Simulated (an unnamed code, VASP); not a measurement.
# One calculation of CaMgPdC6N6, two programs

```xyz
15
Lattice="0.0000 5.3180 5.3180 5.3180 0.0000 5.3180 5.3180 5.3180 0.0000" Properties=species:S:1:pos:R:3 pbc="T T T"
Ca    5.3180    5.3180    5.3180
Mg    7.9770    7.9770    7.9770
Pd    0.0000    0.0000    0.0000
C     1.9380    5.3180    5.3180
C     5.3180    5.3180    1.9380
C     5.3180    8.6980    5.3180
C     8.6980    5.3180    5.3180
C     5.3180    5.3180    8.6980
C     5.3180    1.9380    5.3180
N     3.1080    5.3180    5.3180
N     5.3180    5.3180    3.1080
N     5.3180    7.5280    5.3180
N     7.5280    5.3180    5.3180
N     5.3180    5.3180    7.5280
N     5.3180    3.1080    5.3180
```

Alike in both runs: task relaxation of cell and atoms; functional PBE; k mesh 4 × 4 × 4; occupations gaussian, width 0.1 eV; no spin polarisation.

|  | VASP | unnamed code |
| --- | --- | --- |
| version | VASP 6.6.1 | unnamed code |
| potentials or method | VASP PAW PBE potentials, release 64 (Ca_sv, Mg, Pd, C, N) | scalar-relativistic, plane waves, PAW |
| plane-wave cutoff (eV) | 600 | 420 |
| valence electrons in the cell | 76 | 92 |

The unnamed code gave:

| Item | Value |
| --- | --- |
| gap on the k mesh at the Fermi level, each at its own relaxed structure (eV) | 0.18 |
| relaxed volume (Å³/atom) | 24.11 |
| relaxed length of the cell vector where the two differ most in proportion (Å) | 7.997 |

**Question.** Which values does VASP return?

**Answer.** gap on the k mesh at the Fermi level, each at its own relaxed structure (eV): 0.16; relaxed volume (Å³/atom): 24.27; relaxed length of the cell vector where the two differ most in proportion (Å): 8.014.

VASP's potentials hold 76 valence electrons a cell and the unnamed code's 92, so a difference there can come from the potentials and not from the codes.

Noted on VASP's run: the standard files for N, O and F lose accuracy on very short bonds; the volume moved by over 15 %.

Time and hardware:

- unnamed code: 86 s of wall time on 1 thread of an Intel Xeon at 2.8 GHz (Skylake/Cascade Lake), started by `dft run input.yaml --threads 1 --pin off --max-ram 2560MiB --backend cpu --events-out ev --progress --plain --runs-dir out`.

Each time is that of a single run on a host shared with other jobs, which can slow it. The unnamed code's time covers its whole relaxation, of 8 steps. The unnamed code was a development build.
